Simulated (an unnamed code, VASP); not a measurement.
One calculation of Re, two programs

```
Re
1.0
     2.84891    0.00000    0.00000
    -1.42446    2.46723    0.00000
     0.00000    0.00000    4.48422
Re
2
Direct
  0.33333 0.66667 0.23916
  0.66667 0.33333 0.76084
```

Change from the starting cell: mode 4 frozen in at -0.049 Å, equal normal strain along x and y +0.0267.

Alike in both runs: task single point; functional PBE; k mesh 18 × 18 × 10; occupations gaussian, width 0.15 eV; no spin polarisation.

```csv
,VASP,unnamed code
version,VASP 6.6.1,unnamed code
potentials or method,"VASP PAW PBE potentials, release 64 (Re)","scalar-relativistic, plane waves, PAW"
plane-wave cutoff (eV),520,420
valence electrons in the cell,14,30
```

|  | VASP | unnamed code | unnamed code less VASP |
| --- | --- | --- | --- |
| gap on the k mesh at the Fermi level (eV) | none | none | - |
| pressure (GPa) | -16.3 | -15.5 | +0.71 |
| traceless stress, the component that is largest in VASP (GPa) | 6.47 | 6.69 | +0.224 |
| rms of the force components (eV/Å) | 0.117 | 0.144 | +0.0273 |

Atom by atom the forces differ by 0.027 eV/Å (rms over components). A gap of «none» marks a metal or a gap that the smearing closes. VASP's potentials hold 14 valence electrons a cell and the unnamed code's 30, so a difference there can come from the potentials and not from the codes.

Neither program's run includes spin-orbit coupling.

How long it took:

- unnamed code: 8.9 s of wall time on 1 thread of an Arm Neoverse V1, started by `dft run input.yaml --threads 1 --pin off --max-ram 2048MiB --backend cpu --events-out ev --progress --plain --runs-dir out`.

Each run was timed once on a host shared with other jobs, which can slow it. A run may also have computed things that aren't shown. The unnamed code was a development build.
